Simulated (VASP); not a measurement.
**AlGaN2: single point with PBE**

Crystal: AlGaN2.

```
CELL_PARAMETERS angstrom
5.84513 0.00000 0.00000
0.00000 5.84513 0.00000
0.00000 0.00000 8.27446
ATOMIC_POSITIONS crystal
Al 0.00764 0.01031 0.99394
Al 0.99851 0.98768 0.50952
Al 0.00852 0.49494 0.00126
Al 0.99493 0.48835 0.49574
Al 0.51059 0.99495 0.99745
Al 0.51414 0.99649 0.49902
Al 0.50401 0.48984 0.99929
Al 0.48968 0.49176 0.50502
N 0.99288 0.00395 0.24628
N 0.26494 0.25679 0.99408
N 0.00526 0.99645 0.74587
N 0.24738 0.26183 0.49796
N 0.00621 0.50249 0.24486
N 0.26530 0.74793 0.99963
N 0.99266 0.48115 0.74589
N 0.24330 0.74784 0.50570
N 0.48913 0.00564 0.25532
N 0.75268 0.24021 0.00161
N 0.50589 0.00380 0.74969
N 0.73750 0.25722 0.49717
N 0.50564 0.50447 0.25555
N 0.76081 0.74644 0.99614
N 0.49967 0.50336 0.75178
N 0.74984 0.75976 0.50067
Ga 0.24741 0.25687 0.25396
Ga 0.24915 0.26144 0.74251
Ga 0.25342 0.76027 0.25221
Ga 0.24937 0.74977 0.74963
Ga 0.75529 0.25505 0.25192
Ga 0.75147 0.24501 0.75687
Ga 0.74161 0.74327 0.24877
Ga 0.73761 0.74211 0.74603
```

* Program: VASP 6.6.1
* Task: single point
* Functional: PBE
* Potentials or basis: VASP PAW PBE potentials, release 64 (Al, N, Ga_d)
* Cutoff: 520 eV
* k mesh: 2 × 2 × 2
* Occupations: fermi-dirac, width 0.026 eV
* Spin: no spin polarisation
* Dipole correction: no
* Further INCAR settings: LREAL = Auto; ALGO = Normal; EDIFF = 1e-06; NBANDS = 126

```yaml
Pressure: 9.4 GPa
Largest_force: 1.303 eV/Å
Band_gap_on_the_k_mesh: 1.26 eV
```

Forces in eV/Å, atoms in the order of the input:
```
Al   0.123 -1.073  0.553
Al   0.301  0.496 -0.888
Al  -0.071  0.838 -0.261
Al  -0.125  0.676  0.430
Al  -0.495 -0.117  0.223
Al  -0.856  0.438  0.011
Al   0.002  0.813  0.128
Al   0.486  0.592 -0.530
N    0.294 -0.279  0.268
N   -0.949 -0.606  0.460
N   -0.081 -0.038  0.603
N   -0.304 -0.921  0.180
N   -0.088  0.068  0.349
N   -0.563  0.246 -0.204
N    0.070  1.210  0.371
N    0.389  0.055 -0.413
N    0.531 -0.230 -0.364
N    0.177  0.567  0.102
N   -0.185  0.068 -0.279
N    0.811 -0.291  0.322
N   -0.277 -0.214 -0.463
N   -0.220 -0.132  0.145
N   -0.199 -0.262 -0.327
N    0.089 -0.756 -0.187
Ga   0.376 -0.597 -0.413
Ga   0.250 -1.038  0.502
Ga  -0.559 -0.187 -0.256
Ga  -0.215  0.192  0.413
Ga  -0.443 -0.693 -0.004
Ga  -0.171 -0.042 -0.766
Ga   0.843  0.966 -0.233
Ga   1.061  0.253  0.528
```

Stress tensor (GPa, compression positive):
```
10.02  0.16 -0.02
 0.16 10.09  0.05
-0.02  0.05  8.07
```

Levels at points of the mesh, in eV from the valence-band top:
| k point | band 100 | band 101 | band 102 | band 103 | band 104 | band 105 | band 106 | band 107 | band 108 | band 109 |
| --- | --- | --- | --- | --- | --- | --- | --- | --- | --- | --- |
| (0.00, 0.00, 0.00) | -0.18 | -0.12 | -0.07 | -0.02 | 0.00 | 1.26 | 2.03 | 3.75 | 4.27 | 5.18 |
| (0.50, 0.00, 0.00) | -1.07 | -0.81 | -0.72 | -0.18 | -0.11 | 4.01 | 4.02 | 4.34 | 4.39 | 5.83 |
| (0.00, 0.50, 0.00) | -0.98 | -0.85 | -0.71 | -0.25 | -0.06 | 3.96 | 4.11 | 4.31 | 4.39 | 5.83 |
| (0.50, 0.50, 0.00) | -1.11 | -0.26 | -0.20 | -0.18 | -0.10 | 5.39 | 5.53 | 5.56 | 5.71 | 6.60 |
| (0.00, 0.00, 0.50) | -0.67 | -0.21 | -0.18 | -0.09 | -0.07 | 3.16 | 3.23 | 3.30 | 3.35 | 5.09 |
| (0.50, 0.00, 0.50) | -0.46 | -0.43 | -0.41 | -0.37 | -0.36 | 4.30 | 4.36 | 4.40 | 4.43 | 4.95 |
| (0.00, 0.50, 0.50) | -0.47 | -0.41 | -0.37 | -0.33 | -0.28 | 4.31 | 4.33 | 4.38 | 4.50 | 4.93 |
| (0.50, 0.50, 0.50) | -0.91 | -0.86 | -0.84 | -0.79 | -0.75 | 5.87 | 5.97 | 6.01 | 6.03 | 6.08 |

Run time: 6.3 min on 1 thread of Intel(R) Xeon(R) 6975P-C (Granite Rapids) (shared host), peak memory 0.47 GiB.

Caveat: the k points lie up to 0.54 Å⁻¹ apart; the atoms stand as in a frame of molecular dynamics; forces of over 1 eV/Å act on the atoms, so gaps and moduli don't describe the material at rest.
